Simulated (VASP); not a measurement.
# HC7 in VASP: single point with PBE+D3(BJ)

Aim: the single point of HC7 with PBE+D3(BJ).

Everything below comes from runs of VASP 6.6.1. Logs are shortened: lines on timing, memory, paths and dates and some standing lists are left out, and cuts for length are marked.

**1. The cell of the first run**

The cell holds a slab with vacuum, 8 atoms: a = 2.466 Å, b = 2.465 Å, c = 26.884 Å, α = 90.00°, β = 90.00°, γ = 120.01°.

**2. Single point, PBE+D3(BJ), collinear spin**

Contents of INCAR:

```
SYSTEM = HC7
PREC = Accurate ; ENCUT = 520
EDIFF = 1E-6 ; ISMEAR = 0
SIGMA = 0.05 ; LREAL = .False.
LASPH = .True. ; NELM = 150
ALGO = Normal ; ISIF = 2
LWAVE = .False. ; LCHARG = .False.
ISPIN = 2 ; MAGMOM = 0 0 0 0 0 0 1 0
LORBIT = 11 ; LDIPOL = .True.
IDIPOL = 3 ; DIPOL = 0.5 0.5 0.496
GGA = PE ; IVDW = 12
NBANDS = 28
```

Contents of KPOINTS:

```
regular mesh
0
Gamma
  12 12 1
  0 0 0
```

Contents of POSCAR:

```
HC7
1.0
    2.4656258772      0.0000000000      0.0000000000
   -1.2328129386      2.1341717661      0.0000000000
    0.0000000000      0.0000000000     26.8842702874
C H
7 1
Direct
    0.6666996622      0.3333993245      0.3161700098
    0.3333003378      0.6666006755      0.3161700098
    0.3125985515      0.6251971030      0.4420894115
    0.9791992594      0.9583985188      0.4421347408
    0.6314010211      0.2628020422      0.5618533047
    0.2980629039      0.5961258077      0.5752760560
    0.2981639971      0.5963279943      0.6356852645
    0.2983432016      0.5966864031      0.6765273346
```

Potentials or basis: VASP PAW PBE potentials, release 64 (C, H).

Started as:

```sh
$ cat potpaw_PBE.64/C/POTCAR potpaw_PBE.64/H/POTCAR > POTCAR
$ mpirun -np 1 vasp_std > vasp.out
```

OUTCAR:

```text
SYSTEM = HC7
   PREC = Accurate
   ENCUT = 520
   EDIFF = 1E-6
   ISMEAR = 0
   LREAL = .False.
   LASPH = .True.
   NELM = 150
   ISIF = 2
   ISPIN = 2
   LORBIT = 11
   GGA = PE
   IVDW = 12
 IVDW          = 12

 ion  position               nearest neighbor table
   1  0.667  0.333  0.316-   2 1.42   2 1.42   2 1.42
   2  0.333  0.667  0.316-   1 1.42   1 1.42   1 1.42
   3  0.313  0.625  0.442-   4 1.42   4 1.42   4 1.42
   4  0.979  0.958  0.442-   3 1.42   3 1.42   3 1.42
   5  0.631  0.263  0.562-   6 1.47   6 1.47   6 1.47
   6  0.298  0.596  0.575-   5 1.47   5 1.47   5 1.47   7 1.62
   7  0.298  0.596  0.636-   8 1.10   6 1.62
   8  0.298  0.597  0.677-   7 1.10

  Warning from LATTYP: Monoclinic adjustment (A1->A3, A2->A1, A3->A2)!
  LATTYP: Found a base centered orthorhombic cell.
 ALAT       =     2.4656258772
 B/A-ratio  =     1.7311399802
 C/A-ratio  =    10.9036291905

  Lattice vectors:

 A1 = (   1.2328129386,  -2.1341717661,   0.0000000000)
 A2 = (   1.2328129386,   2.1341717661,   0.0000000000)
 A3 = (   0.0000000000,   0.0000000000,  26.8842702874)

Analysis of symmetry for initial positions (statically):
=====================================================================
 Subroutine PRICEL returns:
 Original cell was already a primitive cell.

 Routine SETGRP: Setting up the symmetry group for a
 base centered orthorhombic supercell.

 Subroutine GETGRP returns: Found  2 space group operations
 (whereof  2 operations were pure point group operations)
 out of a pool of  8 trial point group operations.

The static configuration has the point symmetry C_1h.

Analysis of symmetry for dynamics (positions and initial velocities):
=====================================================================
 Subroutine PRICEL returns:
 Original cell was already a primitive cell.

 Routine SETGRP: Setting up the symmetry group for a
 base centered orthorhombic supercell.

 Subroutine GETGRP returns: Found  2 space group operations
 (whereof  2 operations were pure point group operations)
 out of a pool of  8 trial point group operations.

The dynamic configuration has the point symmetry C_1h.

Analysis of structural, dynamic, and magnetic symmetry:
=====================================================================
 Subroutine PRICEL returns:
 Original cell was already a primitive cell.

 Routine SETGRP: Setting up the symmetry group for a
 base centered orthorhombic supercell.

 Subroutine GETGRP returns: Found  2 space group operations
 (whereof  2 operations were pure point group operations)
 out of a pool of  8 trial point group operations.

The overall configuration has the point symmetry C_1h.

 Subroutine INISYM returns: Found  2 space group operations
 (whereof  2 operations are pure point group operations),
 and found     1 'primitive' translations

----------------------------------------------------------------------------------------

                                     Primitive cell

  volume of cell :     141.4669

  direct lattice vectors                    reciprocal lattice vectors
     2.465625877  0.000000000  0.000000000     0.405576535  0.234282923  0.000000000
    -1.232812939  2.134171766  0.000000000     0.000000000  0.468565846  0.000000000
     0.000000000  0.000000000 26.884270287     0.000000000  0.000000000  0.037196472

  length of vectors
     2.465625877  2.464653499 26.884270287     0.468381056  0.468565846  0.037196472

  position of ions in fractional coordinates (direct lattice)
     0.666699662  0.333399325  0.316170010
     0.333300338  0.666600675  0.316170010
     0.312598552  0.625197103  0.442089411
     0.979199259  0.958398519  0.442134741
     0.631401021  0.262802042  0.561853305
     0.298062904  0.596125808  0.575276056
     0.298163997  0.596327994  0.635685264
     0.298343202  0.596686403  0.676527335

  ion indices of the primitive-cell ions
   primitive index   ion index
                 1           1
                 2           2
                 3           3
                 4           4
                 5           5
                 6           6
                 7           7
                 8           8

----------------------------------------------------------------------------------------

 KPOINTS: regular mesh

Automatic generation of k-mesh.
[... 62 lines left out ...]
   LSORBIT =      F    spin-orbit coupling
   LASPH  =      T    aspherical Exc in radial PAW
   ENCUT  =  520.0 eV  38.22 Ry    6.18 a.u.   4.58  4.58 49.99*2*pi/ulx,y,z
   NELM   =    150;   NELMIN=  2; NELMDL= -5     # of ELM steps
   EDIFF  = 0.1E-05   stopping-criterion for ELM
   LREAL  =      F    real-space projection
   EDIFFG = 0.1E-04   stopping-criterion for IOM
   NSW    =      0    number of steps for IOM
   IBRION =     -1    ionic relax: 0-MD 1-quasi-New 2-CG
   NFREE  =      0    steps in history (QN), initial steepest desc. (CG)
   ISIF   =      2    stress and relaxation
   ISYM   =      2    0-nonsym 1-usesym 2-fastsym
   POTIM  = 0.5000    time-step for ionic-motion
   TEBEG  =    0.0;   TEEND  =   0.0 temperature during run
   PSTRESS=    0.0 pullay stress
   NELECT =      29.0000    total number of electrons
   NUPDOWN=      -1.0000    fix difference up-down
   EMIN   =  10.00;   EMAX   =-10.00  energy-range for DOS
   EFERMI =   0.00;   METHOD = LEGACY
   ISMEAR =     0;   SIGMA  =   0.05  broadening in eV -4-tet -1-fermi 0-gaus
   EFERMI_NEDOS =   21; number of points for ismear=-14 and -15
   IALGO  =     38    algorithm
   IMIX   =      4    mixing-type and parameters
     AMIX     =   0.40;   BMIX     =  1.00
     AMIX_MAG =   1.60;   BMIX_MAG =  1.00
  volume/ion in A,a.u.               =      17.68       119.33
  Fermi-wavevector in a.u.,A,eV,Ry     =   0.965286  1.824126 12.677590  0.931777
  Thomas-Fermi vector in A             =   2.094989
   LORBIT       =     11    0 simple, 1 ext, 2 COOP (PROOUT), +10 PAW based schemes
   GGA     = PE    functional components
   LHFCALC =     F    Hartree Fock is set to
   AEXX    =    0.0000 exact exchange contribution
   IVDW    =    12    specifies the selected vdW correction
   LEPSILON=     F    determine dielectric tensor
   LRPA    =     F    only Hartree local field effects (RPA)
 spin polarized calculation
 Gauss-broadening in eV      SIGMA  =   0.05
  energy-cutoff  :      520.00
  volume of cell :      141.47
 maximum number of plane-waves:      3854
   NGX =  9   NGY =  9   NGZ = 99

 dipolmoment           0.000000      0.000000      0.146875 electrons x Angstroem

 number of electron      29.0000001 magnetization       0.7365474

 dipolmoment           0.000000      0.000000     -0.036621 electrons x Angstroem

 Free energy of the ion-electron system (eV)
  ---------------------------------------------------
  ext. energy  EPLUGINS =         0.00000000
  ---------------------------------------------------
  free energy    TOTEN  =       -62.80133604 eV

  energy without entropy =      -62.80039617  energy(sigma->0) =      -62.80086610

 E-fermi :   0.1779     XC(G=0):  -5.1571

 val. band max:        0.1773707893   @ k =   0.3333   0.3333   0.0000
 cond. band min:       0.1818386127   @ k =   0.3333   0.3333   0.0000
 fundamental gap:      0.0044678233
 Fermi energy:         0.1779208415

 spin component 1

 k-point     1 :       0.0000    0.0000    0.0000
  band No.  band energies     occupation
      1     -20.2709      1.00000
      2     -19.3753      1.00000
      3     -19.2252      1.00000
      4     -14.3297      1.00000
      5      -9.8205      1.00000
      6      -7.8382      1.00000
[... 685 lines left out ...]
     25      11.4491      0.00000
     26      11.7909      0.00000

 [... further k-points ...]

 spin component 2

 k-point     1 :       0.0000    0.0000    0.0000
  band No.  band energies     occupation
      1     -19.9720      1.00000
      2     -19.3722      1.00000
      3     -19.2191      1.00000
      4     -14.1135      1.00000
      5      -9.4233      1.00000
      6      -7.8284      1.00000
[... 685 lines left out ...]
     25      11.5787      0.00000
     26      11.7959      0.00000

 [... further k-points ...]

 [bands above 26 left out]

------------------------ aborting loop because EDIFF is reached ----------------------------------------

 vacuum level on the upper side and lower side of the slab       (xc-potential included)        -0.592         0.614

 Edisp (eV)   -1.02842

 E8    (eV) :    -0.2975

  FORCE on cell =-STRESS in cart. coord.  units (eV):
  Direction    XX          YY          ZZ          XY          YZ          ZX
  --------------------------------------------------------------------------------------
  -------------------------------------------------------------------------------------
  Total      -0.28376    -0.13050     0.02335     0.00000    -0.00713     0.00000
  in kB      -3.21372    -1.47793     0.26446     0.00000    -0.08073     0.00000
  external pressure =       -1.48 kB  Pullay stress =        0.00 kB

 VOLUME and BASIS-vectors are now :
 -----------------------------------------------------------------------------
  energy-cutoff  :      520.00
  volume of cell :      141.47
      direct lattice vectors                 reciprocal lattice vectors
     2.465625877  0.000000000  0.000000000     0.405576535  0.234282923  0.000000000
    -1.232812939  2.134171766  0.000000000     0.000000000  0.468565846  0.000000000
     0.000000000  0.000000000 26.884270287     0.000000000  0.000000000  0.037196472

 POSITION                                       TOTAL-FORCE (eV/Angst)
 -----------------------------------------------------------------------------------
      1.23281      0.71153      8.50000        -0.000000     -0.004603     -0.010819
      0.00000      1.42264      8.50000         0.000000      0.004110      0.014482
      0.00000      1.33428     11.88525         0.000000      0.001740      0.000286
      1.23281      2.04539     11.88647         0.000000     -0.001297     -0.002795
      1.23281      0.56086     15.10502         0.000000      0.006221     -0.044450
      0.00000      1.27223     15.46588         0.000000     -0.002155      0.008875
     -0.00000      1.27267     17.08993         0.000000     -0.002907      0.013418
      0.00000      1.27343     18.18794        -0.000000     -0.001110      0.021002
 -----------------------------------------------------------------------------------
    total drift:                               -0.000004      0.000032      0.000007

  FREE ENERGIE OF THE ION-ELECTRON SYSTEM (eV)
  ---------------------------------------------------
  free  energy   TOTEN  =       -63.8297569821 eV

  energy  without entropy=      -63.8288171116  energy(sigma->0) =      -63.82928705

 vacuum level on the upper side and lower side of the slab         3.339         4.571

 total charge

# of ion       s       p       d       tot
------------------------------------------
    1        0.863   1.788   0.000   2.651
    2        0.863   1.787   0.000   2.650
    3        0.864   1.786   0.000   2.650
    4        0.864   1.785   0.000   2.649
    5        0.864   1.716   0.000   2.580
    6        0.846   1.756   0.000   2.601
    7        0.900   1.355   0.000   2.255
    8        0.612   0.050   0.000   0.663
--------------------------------------------------
tot          6.676  12.024   0.000  18.699

 magnetization (x)

# of ion       s       p       d       tot
------------------------------------------
    1        0.000   0.000   0.000   0.000
    2       -0.000  -0.000   0.000  -0.000
    3        0.000   0.004   0.000   0.004
    4        0.000   0.003   0.000   0.003
    5        0.035   0.324   0.000   0.358
    6       -0.002  -0.030   0.000  -0.032
    7        0.029   0.054   0.000   0.083
    8        0.010   0.001   0.000   0.011
--------------------------------------------------
tot          0.072   0.355   0.000   0.428
```

Run time: 7.6 min. Hardware: 1 thread of Intel Xeon 6975P-C (Granite Rapids), shared host; peak memory 0.45 GiB.

What came out:

```yaml
Free_energy: -63.8298 eV
Largest_force: 0.045 eV/Å
Net_moment: 0.74 μB per cell
Site_moments: C +0.00, -0.00, +0.36, -0.03, +0.08 (each value once); H +0.01 μB
Valence_electrons_inside_the_program's_atomic_spheres: C 2.65, 2.58, 2.60, 2.25 (each value once); H 0.66
Dispersion_energy_per_atom: -0.129 eV
```

Forces in eV/Å, atoms in the order of the input:
```
C    0.000 -0.005 -0.011
C    0.000  0.004  0.014
C    0.000  0.002  0.000
C    0.000 -0.001 -0.003
C    0.000  0.006 -0.044
C    0.000 -0.002  0.009
C    0.000 -0.003  0.013
H    0.000 -0.001  0.021
```

Caveat: a moment this small can come from the mesh or the smearing.
